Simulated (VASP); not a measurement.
Wanted: the native input for a VASP 6.6.1 run.

- Task: relaxation of shape and atoms at fixed volume
- Functional: PBE
- Potentials or basis: VASP PAW PBE potentials, release 64 (K_sv)
- Cutoff: 600 eV
- k mesh: 8 × 8 × 3
- Occupations: fermi-dirac, width 0.1 eV
- Spin: no spin polarisation
- Dipole correction: no
- Further INCAR settings: ALGO = Normal; EDIFF = 1e-06; IBRION = 2; EDIFFG = -0.005; NSW = 50; ISIF = 4

The structure of K lies in POSCAR:

```
K
1.0
    3.6129155327      0.0000000000      0.0000000000
   -1.8064577664      3.1288766331      0.0000000000
    0.0000000000      0.0000000000     11.7419754814
K
4
Direct
    0.0000000000      0.0000000000      0.0000000000
    0.0000000000      0.0000000000      0.5000000000
    0.3333333333      0.6666666667      0.2500000000
    0.6666666667      0.3333333333      0.7500000000
```

This isn't the form of K at room conditions, which is bcc.

The input as run:

INCAR

```
SYSTEM = K
PREC = Accurate
ENCUT = 600
EDIFF = 1E-6
ISMEAR = -1
SIGMA = 0.1
LREAL = .False.
LASPH = .True.
NELM = 100
ALGO = Normal
ISIF = 4
LWAVE = .False.
LCHARG = .False.
GGA = PE
IBRION = 2
NSW = 50
EDIFFG = -0.005
```

KPOINTS

```
Automatic mesh
0
Gamma
  8 8 3
  0 0 0
```

Potentials or basis: VASP PAW PBE potentials, release 64 (K_sv).

The run is started by

```console
$ cat potpaw_PBE.64/K_sv/POTCAR > POTCAR
$ mpirun -np 1 vasp_std > vasp.out
```

It gave:

```
Energy gained by relaxing : 0.0 meV/atom
Ionic steps               : 3
Pressure after relaxing   : 12.2 GPa
Band gap on the k mesh    : zero (bands 18 and 19 overlap by 2.73 eV)
```

Run time: 81 s on 1 thread of Intel(R) Xeon(R) 6975P-C (Granite Rapids) (shared host), peak memory 0.3 GiB.
